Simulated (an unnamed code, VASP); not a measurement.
# Two plane-wave programs on PtSe2

```xyz
3
Lattice="3.6216 0.0000 0.0000 -1.8108 3.1364 0.0000 0.0000 0.0000 22.2200" Properties=species:S:1:pos:R:3 pbc="T T T"
Se    0.0000    2.0910    7.4351
Se    1.8108    1.0455   10.1561
Pt    0.0000    0.0000    8.7975
```

Alike in both runs: task single point; functional PBE; k mesh 12 × 12 × 1; occupations gaussian, width 0.04 eV; no spin polarisation.

|  | VASP | unnamed code |
| --- | --- | --- |
| version | VASP 6.6.1 | unnamed code |
| potentials or method | VASP PAW PBE potentials, release 64 (Se, Pt), cutoff 400 eV | scalar-relativistic, plane waves, PAW |
| valence electrons in the cell | 22 | 50 |

|  | VASP | unnamed code | unnamed code less VASP |
| --- | --- | --- | --- |
| gap on the k mesh at the Fermi level (eV) | 1.28 | 1.28 | +0.006 |
| least direct gap on the mesh (eV) | 1.60 | 1.61 | +0.004 |
| rms of the force components (eV/Å) | 0.117 | 0.116 | -0.0011 |

VASP's potentials hold 22 valence electrons a cell and the unnamed code's 50, so a difference there can come from the potentials and not from the codes.

Spin-orbit coupling is off throughout.

Time and hardware:

- unnamed code: 6.3 s of wall time on 2 threads of an Intel Xeon Platinum 8488C (Sapphire Rapids), started by `dft run input.yaml --threads 2 --pin off --max-ram 5120MiB --backend cpu --events-out ev --progress --plain --runs-dir out`.

Each run was timed once on a shared host, so it is rough. A time includes anything else that the run computed. The unnamed code was a development build.
